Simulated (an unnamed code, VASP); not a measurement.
**Be in VASP and in the unnamed code**

```xyz
8
Lattice="5.0694 0.0000 0.0000 -2.5347 4.3902 0.0000 0.0000 0.0000 2.9500" Properties=species:S:1:pos:R:3 pbc="T T T"
Be    3.1151    2.6719    0.7257
Be    3.2910    0.3565    0.7257
Be    1.1979    1.3618    0.7257
Be   -0.5804    1.7183    2.2243
Be   -0.7564    4.0337    2.2243
Be    1.3368    3.0284    2.2243
Be    0.0000    2.9268    0.7307
Be    2.5347    1.4634    2.2193
```

Alike in both runs: task single point; functional PBE; k mesh 6 × 6 × 6; occupations gaussian, width 0.1 eV; no spin polarisation.

|  | VASP | unnamed code |
| --- | --- | --- |
| version | VASP 6.6.1 | unnamed code |
| potentials or method | VASP PAW PBE potentials, release 64 (Be) | scalar-relativistic, plane waves, PAW |
| plane-wave cutoff (eV) | 520 | 420 |
| valence electrons in the cell | 16 | 16 |

The unnamed code gave:

```
gap on the k mesh at the Fermi level (eV)                     : none
pressure (GPa)                                                : 14.6
traceless stress, the component that is largest in VASP (GPa) : 7.32
rms of the force components (eV/Å)                            : 0.569
```

Problem. Estimate VASP's values.

Solution. gap on the k mesh at the Fermi level (eV): none; pressure (GPa): 14.8; traceless stress, the component that is largest in VASP (GPa): 7.33; rms of the force components (eV/Å): 0.573.

Atom by atom the forces differ by 0.006 eV/Å (rms over components). A gap of «none» marks a metal or a gap that the smearing closes. The functional is the same, so the differences come from potentials, cutoffs and numerics.

Run times:

|  | VASP | unnamed code |
| --- | --- | --- |
| wall time | not given | 6.3 s |
| run on | 1 core | 1 thread |
| processor | Intel Xeon Platinum 8375C (Ice Lake) | Intel Xeon at 2.5 GHz (Skylake/Cascade Lake) |
| launch command | `mpirun -np 1 vasp_std > vasp.out` | `dft run input.yaml --threads 1 --pin off --max-ram 2560MiB --backend cpu --events-out ev --progress --plain --runs-dir out` |

Each time is that of a single run on a host shared with other jobs, which can slow it. A run may also have computed things that aren't shown. The unnamed code was a development build. These times show the scale of the cost.
